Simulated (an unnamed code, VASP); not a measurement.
## One calculation of PtS2, two programs

```xyz
3
Lattice="3.5526 0.0000 0.0000 -1.7763 3.0767 0.0000 0.0000 0.0000 5.1227" Properties=species:S:1:pos:R:3 pbc="T T T"
Pt    0.0000    0.0000    0.0000
S     0.0000    2.0511    1.2257
S     1.7763    1.0256    3.8971
```

Alike in both runs: task single point; functional PBE-based screened hybrid with a share of 0.5 of exact exchange and HFSCREEN = 0.1; k mesh 6 × 6 × 2; no spin polarisation.

|  | VASP | unnamed code |
| --- | --- | --- |
| version | VASP 6.6.1 | unnamed code |
| potentials or method | VASP PAW PBE potentials, release 64 (Pt_sv_GW, S) | plane waves |
| plane-wave cutoff (eV) | 430 | 420 |
| occupations | gaussian, width 0.01 eV | fixed |
| valence electrons in the cell | 30 | 30 |

```csv
,VASP,unnamed code,unnamed code less VASP
gap on the k mesh at the Fermi level (eV),2.76,2.80,+0.032
rms of the force components (eV/Å),0.418,0.401,-0.0169
```

VASP's potentials were made for PBE, not for PBE-based screened hybrid. Atom by atom the forces differ by 0.017 eV/Å (rms over components). The unnamed code's warnings: stress exchange threshold loose, stress scf threshold loose.

The k mesh is coarse, so the values compare programs but aren't converged. Neither program's run includes spin-orbit coupling.

How long it took:

|  | VASP | unnamed code |
| --- | --- | --- |
| wall time | not given | 18 s |
| run on | 1 core | 4 threads |
| processor | Intel Xeon 6975P-C (Granite Rapids) | Arm Neoverse N1 |
| launch command | `mpirun -np 1 vasp_std > vasp.out` | `dft run input.yaml --threads 4 --pin off --max-ram 3686MiB --backend cpu --events-out ev --progress --plain --runs-dir out` |

Each run was timed once on a shared host, so it is rough. A run may also have computed things that aren't shown. The unnamed code was a development build. These times show the scale of the cost.
